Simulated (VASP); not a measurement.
# AlAs in VASP: a series of runs, part 3 of 3

VASP 6.6.1. The steps go on from the part before.

### Step 4. Single point, PBE+D3(BJ) (layers slid over each other)

Input file INCAR:

```
PREC = Accurate ; ENCUT = 400
EDIFF = 1E-6 ; ISMEAR = 0
SIGMA = 0.05 ; LREAL = F
LASPH = T ; NELM = 120
ALGO = Normal ; ISIF = 2
LWAVE = F ; LCHARG = F
LDIPOL = T ; IDIPOL = 3
DIPOL = 0.5 0.5 0.372 ; GGA = PE
IVDW = 12 ; NBANDS = 16
GGA_COMPAT = F ; NELMDL = -8
```

Input file KPOINTS:

```
Automatic mesh
0
Gamma
  9 9 1
```

Input file POSCAR:

```
AlAs
1.0
    4.0381638196      0.0000000000      0.0000000000
   -2.0190819098      3.4971524524      0.0000000000
    0.0000000000      0.0000000000     18.4172774201
Al As
2 2
Direct
    0.3333333333      0.6666666667      0.2692384220
    1.2222222222     -0.2222222222      0.4999260863
    0.6666666667      0.3333333333      0.2443357885
    0.8888888889      0.1111111111      0.4750234527
```

Potentials or basis: VASP PAW PBE potentials, release 64 (Al, As).

On the command line:

```console
$ cat potpaw_PBE.64/Al/POTCAR potpaw_PBE.64/As/POTCAR > POTCAR
$ mpirun -np 1 vasp_std > vasp.out
```

OUTCAR:

```text
PREC = Accurate
   ENCUT = 400
   EDIFF = 1E-6
   ISMEAR = 0
   LREAL = F
   LASPH = T
   NELM = 120
   ISIF = 2
   GGA = PE
   IVDW = 12
   NELMDL = -8
 IVDW          = 12

 ion  position               nearest neighbor table
   1  0.333  0.667  0.269-   3 2.38   3 2.38   3 2.38
   2  0.222  0.778  0.500-   4 2.38   4 2.38   4 2.38
   3  0.667  0.333  0.244-   1 2.38   1 2.38   1 2.38
   4  0.889  0.111  0.475-   2 2.38   2 2.38   2 2.38

  LATTYP: Found a hexagonal cell.
 ALAT       =     4.0381638196
 C/A-ratio  =     4.5608049210

  Lattice vectors:

 A1 = (   4.0381638196,   0.0000000000,   0.0000000000)
 A2 = (  -2.0190819098,   3.4971524524,   0.0000000000)
 A3 = (   0.0000000000,   0.0000000000,  18.4172774201)

Analysis of symmetry for initial positions (statically):
=====================================================================
 Subroutine PRICEL returns:
 Original cell was already a primitive cell.

 Routine SETGRP: Setting up the symmetry group for a
 hexagonal supercell.

 Subroutine GETGRP returns: Found  2 space group operations
 (whereof  2 operations were pure point group operations)
 out of a pool of 24 trial point group operations.

The static configuration has the point symmetry C_1h.

Analysis of symmetry for dynamics (positions and initial velocities):
=====================================================================
 Subroutine PRICEL returns:
 Original cell was already a primitive cell.

 Routine SETGRP: Setting up the symmetry group for a
 hexagonal supercell.

 Subroutine GETGRP returns: Found  2 space group operations
 (whereof  2 operations were pure point group operations)
 out of a pool of 24 trial point group operations.

The dynamic configuration has the point symmetry C_1h.

 Subroutine INISYM returns: Found  2 space group operations
 (whereof  2 operations are pure point group operations),
 and found     1 'primitive' translations

[... 125 lines left out ...]
   IVDW    =    12    specifies the selected vdW correction
   LEPSILON=     F    determine dielectric tensor
   LRPA    =     F    only Hartree local field effects (RPA)
 non-spin polarized calculation
 Gauss-broadening in eV      SIGMA  =   0.05
  energy-cutoff  :      400.00
  volume of cell :      260.09
 maximum number of plane-waves:      4789
   NGX = 13   NGY = 13   NGZ = 61

 number of electron      16.0000000 magnetization

 dipolmoment           0.000000      0.000000     -0.121565 electrons x Angstroem

 Free energy of the ion-electron system (eV)
  ---------------------------------------------------
  ext. energy  EPLUGINS =         0.00000000
  ---------------------------------------------------
  free energy    TOTEN  =       -16.77682891 eV

  energy without entropy =      -16.77682891  energy(sigma->0) =      -16.77682891

 E-fermi :  -1.4102     XC(G=0):  -4.0942

 val. band max:       -1.6796273484   @ k =   0.3333   0.3333   0.0000
 cond. band min:      -0.6942922515   @ k =   0.0000   0.0000   0.0000
 fundamental gap:      0.9853350969
 Fermi energy:        -1.4102400588

 k-point     1 :       0.0000    0.0000    0.0000
  band No.  band energies     occupation
      1     -13.3574      2.00000
      2     -12.5727      2.00000
      3      -4.7912      2.00000
      4      -3.5360      2.00000
      5      -3.0115      2.00000
      6      -2.9969      2.00000
[... 433 lines left out ...]
      3      -7.3693      2.00000
      4      -6.5990      2.00000
      5      -5.3087      2.00000
      6      -4.5354      2.00000
[... 8 lines left out ...]
     15       4.2564      0.00000
     16       4.8745      0.00000

 [... further k-points ...]

------------------------ aborting loop because EDIFF is reached ----------------------------------------

 vacuum level on the upper side and lower side of the slab       (xc-potential included)        -0.770         0.735

 Edisp (eV)   -0.70914

 E8    (eV) :    -0.3183

  FORCE on cell =-STRESS in cart. coord.  units (eV):
  Direction    XX          YY          ZZ          XY          YZ          ZX
  --------------------------------------------------------------------------------------
  -------------------------------------------------------------------------------------
  Total       0.02325    -0.02118    -0.49347    -0.03848    -0.05831     0.10100
  in kB       0.14324    -0.13045    -3.03982    -0.23702    -0.35922     0.62219
  external pressure =       -1.01 kB  Pullay stress =        0.00 kB

 VOLUME and BASIS-vectors are now :
 -----------------------------------------------------------------------------
  energy-cutoff  :      400.00
  volume of cell :      260.09
      direct lattice vectors                 reciprocal lattice vectors
     4.038163820  0.000000000  0.000000000     0.247637304  0.142973464  0.000000000
    -2.019081910  3.497152452  0.000000000     0.000000000  0.285946928  0.000000000
     0.000000000  0.000000000 18.417277420     0.000000000  0.000000000  0.054296842

 POSITION                                       TOTAL-FORCE (eV/Angst)
 -----------------------------------------------------------------------------------
     -0.00000      2.33143      4.95864         0.026779     -0.015461      0.115667
     -0.67303      2.72001      9.20728        -0.029120      0.016812     -0.013940
      2.01908      1.16572      4.50000        -0.050786      0.029322      0.007176
      3.36514      0.38857      8.74864         0.053128     -0.030673     -0.108903
 -----------------------------------------------------------------------------------
    total drift:                                0.000069     -0.000040      0.000021

  FREE ENERGIE OF THE ION-ELECTRON SYSTEM (eV)
  ---------------------------------------------------
  free  energy   TOTEN  =       -17.4859677665 eV

  energy  without entropy=      -17.4859677665  energy(sigma->0) =      -17.48596777

 vacuum level on the upper side and lower side of the slab         2.320         3.888
```

OSZICAR:

```text
N       E                     dE             d eps       ncg     rms          rms(c)
DAV:   1     0.615303900220E+02    0.61530E+02   -0.41588E+03   800   0.567E+02
DAV:   2    -0.104573569600E+02   -0.71988E+02   -0.65106E+02  1144   0.110E+02
DAV:   3    -0.174601514619E+02   -0.70028E+01   -0.69271E+01  1136   0.370E+01
[... 17 lines left out ...]
DAV:  21    -0.167768115446E+02   -0.22425E-04   -0.13015E-06   960   0.350E-03    0.113E-03
DAV:  22    -0.167768253678E+02   -0.13823E-04   -0.53433E-07   904   0.228E-03    0.514E-04
DAV:  23    -0.167768277833E+02   -0.24155E-05   -0.12434E-07   760   0.104E-03    0.271E-04
DAV:  24    -0.167768287840E+02   -0.10007E-05   -0.84137E-08   840   0.758E-04    0.133E-04
DAV:  25    -0.167768289146E+02   -0.13059E-06   -0.16183E-08   880   0.392E-04
   1 F= -.17485968E+02 E0= -.17485968E+02  d E =-.172316E-15
```

stdout:

```text
POSCAR found type information on POSCAR AlAs
 POSCAR found :  2 types and       4 ions
 scaLAPACK will be used
 LDA part: xc-table for (Slater+PW92), standard interpolation
 POSCAR, INCAR and KPOINTS ok, starting setup
 FFT: planning ... GRIDC
 FFT: planning ... GRID_SOFT
 FFT: planning ... GRID
 WAVECAR not read
 entering main loop
```

Wall time 96 s (1 thread of Intel Xeon 8481C, shared host); peak memory 0.32 GiB.

What came out:

```yaml
Free_energy: -17.4860 eV
Largest_force: 0.125 eV/Å
Band_gap_on_the_k_mesh: 0.99 eV (least direct gap 1.12 eV)
Dispersion_energy_per_atom: -0.177 eV
```

Forces on the atoms (eV/Å):
```
Al   0.027 -0.015  0.116
Al  -0.029  0.017 -0.014
As  -0.051  0.029  0.007
As   0.053 -0.031 -0.109
```

Levels at points of the mesh, in eV from the valence-band top:
| k point | band 5 | band 6 | band 7 | band 8 | band 9 | band 10 | band 11 | band 12 |
| --- | --- | --- | --- | --- | --- | --- | --- | --- |
| (0.00, 0.00, 0.00) | -1.33 | -1.32 | -0.55 | -0.55 | 0.99 | 1.92 | 2.99 | 3.98 |

Caveat: the cell differs from its parent crystal (layers slid over each other).

### Step 5. Single point, PBE+D3(BJ) (layers slid over each other)

Input file INCAR:

```
PREC = Accurate ; ENCUT = 400
EDIFF = 1E-6 ; ISMEAR = 0
SIGMA = 0.05 ; LREAL = False
LASPH = True ; NELM = 120
ALGO = Normal ; ISIF = 2
LWAVE = False ; LCHARG = False
LDIPOL = True ; IDIPOL = 3
DIPOL = 0.5 0.5 0.391 ; GGA = PE
IVDW = 12 ; NBANDS = 16
GGA_COMPAT = False ; NELMDL = -8
```

KPOINTS is that of step 4.

Input file POSCAR:

```
AlAs
1.0
    4.0381638196      0.0000000000      0.0000000000
   -2.0190819098      3.4971524524      0.0000000000
    0.0000000000      0.0000000000     18.4172774201
Al As
2 2
Direct
    0.3333333333      0.6666666667      0.2692384220
    1.2222222222     -0.2222222222      0.5368479387
    0.6666666667      0.3333333333      0.2443357885
    0.8888888889      0.1111111111      0.5119453052
```

Potentials or basis: VASP PAW PBE potentials, release 64 (Al, As).

On the command line:

```console
$ cat potpaw_PBE.64/Al/POTCAR potpaw_PBE.64/As/POTCAR > POTCAR
$ mpirun -np 1 vasp_std > vasp.out
```

OUTCAR:

```text
PREC = Accurate
   ENCUT = 400
   EDIFF = 1E-6
   ISMEAR = 0
   LREAL = False
   LASPH = True
   NELM = 120
   ISIF = 2
   GGA = PE
   IVDW = 12
   NELMDL = -8
 IVDW          = 12

 ion  position               nearest neighbor table
   1  0.333  0.667  0.269-   3 2.38   3 2.38   3 2.38
   2  0.222  0.778  0.537-   4 2.38   4 2.38   4 2.38
   3  0.667  0.333  0.244-   1 2.38   1 2.38   1 2.38
   4  0.889  0.111  0.512-   2 2.38   2 2.38   2 2.38

  LATTYP: Found a hexagonal cell.
 ALAT       =     4.0381638196
 C/A-ratio  =     4.5608049210

  Lattice vectors:

 A1 = (   4.0381638196,   0.0000000000,   0.0000000000)
 A2 = (  -2.0190819098,   3.4971524524,   0.0000000000)
 A3 = (   0.0000000000,   0.0000000000,  18.4172774201)

Analysis of symmetry for initial positions (statically):
=====================================================================
 Subroutine PRICEL returns:
 Original cell was already a primitive cell.

 Routine SETGRP: Setting up the symmetry group for a
 hexagonal supercell.

 Subroutine GETGRP returns: Found  2 space group operations
 (whereof  2 operations were pure point group operations)
 out of a pool of 24 trial point group operations.

The static configuration has the point symmetry C_1h.

[... 178 lines left out ...]
      5      -2.9990      2.00000
      6      -2.9954      2.00000
[... 433 lines left out ...]
      3      -7.3621      2.00000
      4      -6.5647      2.00000
      5      -5.2982      2.00000
      6      -4.4998      2.00000
[... 8 lines left out ...]
     15       4.1615      0.00000
     16       4.8180      0.00000

 [... further k-points ...]

------------------------ aborting loop because EDIFF is reached ----------------------------------------

 vacuum level on the upper side and lower side of the slab       (xc-potential included)        -0.899         0.696

 Edisp (eV)   -0.63966

 E8    (eV) :    -0.2849

  FORCE on cell =-STRESS in cart. coord.  units (eV):
  Direction    XX          YY          ZZ          XY          YZ          ZX
  --------------------------------------------------------------------------------------
  -------------------------------------------------------------------------------------
  Total       0.04755     0.02907    -0.47260    -0.01601    -0.01240     0.02148
  in kB       0.29294     0.17905    -2.91125    -0.09863    -0.07641     0.13234
  external pressure =       -0.81 kB  Pullay stress =        0.00 kB

 VOLUME and BASIS-vectors are now :
 -----------------------------------------------------------------------------
  energy-cutoff  :      400.00
  volume of cell :      260.09
      direct lattice vectors                 reciprocal lattice vectors
     4.038163820  0.000000000  0.000000000     0.247637304  0.142973464  0.000000000
    -2.019081910  3.497152452  0.000000000     0.000000000  0.285946928  0.000000000
     0.000000000  0.000000000 18.417277420     0.000000000  0.000000000  0.054296842

 POSITION                                       TOTAL-FORCE (eV/Angst)
 -----------------------------------------------------------------------------------
     -0.00000      2.33143      4.95864         0.006384     -0.003686      0.068849
     -0.67303      2.72001      9.88728        -0.007127      0.004115     -0.022618
      2.01908      1.16572      4.50000        -0.010892      0.006289      0.027279
      3.36514      0.38857      9.42864         0.011635     -0.006718     -0.073510
 -----------------------------------------------------------------------------------
    total drift:                                0.000027     -0.000016      0.000088

  FREE ENERGIE OF THE ION-ELECTRON SYSTEM (eV)
  ---------------------------------------------------
  free  energy   TOTEN  =       -17.4080672825 eV

  energy  without entropy=      -17.4080672825  energy(sigma->0) =      -17.40806728

 vacuum level on the upper side and lower side of the slab         2.192         3.834
```

Run time: 1.8 min. Hardware: 1 thread of Intel Xeon 8481C, shared host; peak memory 0.32 GiB.

What came out:

```yaml
Free_energy: -17.4081 eV
Largest_force: 0.075 eV/Å
Band_gap_on_the_k_mesh: 0.98 eV (least direct gap 1.28 eV)
Dispersion_energy_per_atom: -0.160 eV
```

Forces on the atoms (eV/Å):
```
Al   0.006 -0.004  0.069
Al  -0.007  0.004 -0.023
As  -0.011  0.006  0.027
As   0.012 -0.007 -0.074
```

Caveat: the cell differs from its parent crystal (layers slid over each other).

### Step 6. The runs side by side

| cell | gap on the mesh (eV) | largest force (eV/Å) |
| --- | --- | --- |
| as given, atomic positions A | 0.91 | 0.12 |
| as given, atomic positions B | 0.98 | 0.08 |
| as given, atomic positions C | 0.99 | 0.12 |
| as given, atomic positions D | 0.98 | 0.07 |

Alike in all rows: task single point; level PBE+D3(BJ); potentials or basis VASP PAW PBE potentials, release 64 (Al, As); no spin polarisation; k mesh 9 × 9 × 1; cutoff (eV) 400; smearing gaussian 0.05 eV.

Absolute energies hang on the potentials; compare differences alone.
